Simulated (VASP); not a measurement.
A run of VASP 6.6.1:

Contents of INCAR:

```
PREC = Accurate
ENCUT = 500
EDIFF = 1E-6
ISMEAR = 0
SIGMA = 0.05
LREAL = F
LASPH = T
NELM = 120
ALGO = Normal
ISIF = 2
LWAVE = F
LCHARG = T
GGA = PS
LELF = T
LVHAR = T
NBANDS = 28
GGA_COMPAT = F
```

File KPOINTS:

```
Automatic mesh
0
Gamma
  8 8 8
```

The input POSCAR:

```
ScPd3
1.0
    3.9404520006      0.0000000000      0.0000000000
    0.0000000000      3.9404520006      0.0000000000
    0.0000000000      0.0000000000      3.9404520006
Sc Pd
1 3
Direct
    0.0000000000      0.0000000000      0.0000000000
    0.0000000000      0.5000000000      0.5000000000
    0.5000000000      0.5000000000      0.0000000000
    0.5000000000      0.0000000000      0.5000000000
```

Potentials or basis: VASP PAW PBE potentials, release 64 (Sc_sv, Pd).

Run with:

```console
$ cat potpaw_PBE.64/Sc_sv/POTCAR potpaw_PBE.64/Pd/POTCAR > POTCAR
$ mpirun -np 1 vasp_std > vasp.out
```

Hardware: 1 thread of Intel Xeon 8481C, on a shared host.

**Question.** Estimate the wall time of this run.

**Answer.** Run time: 50 s on 1 thread of Intel Xeon 8481C, on a shared host, peak memory 0.2 GiB. Counts: scf iterations 13, k points 35.
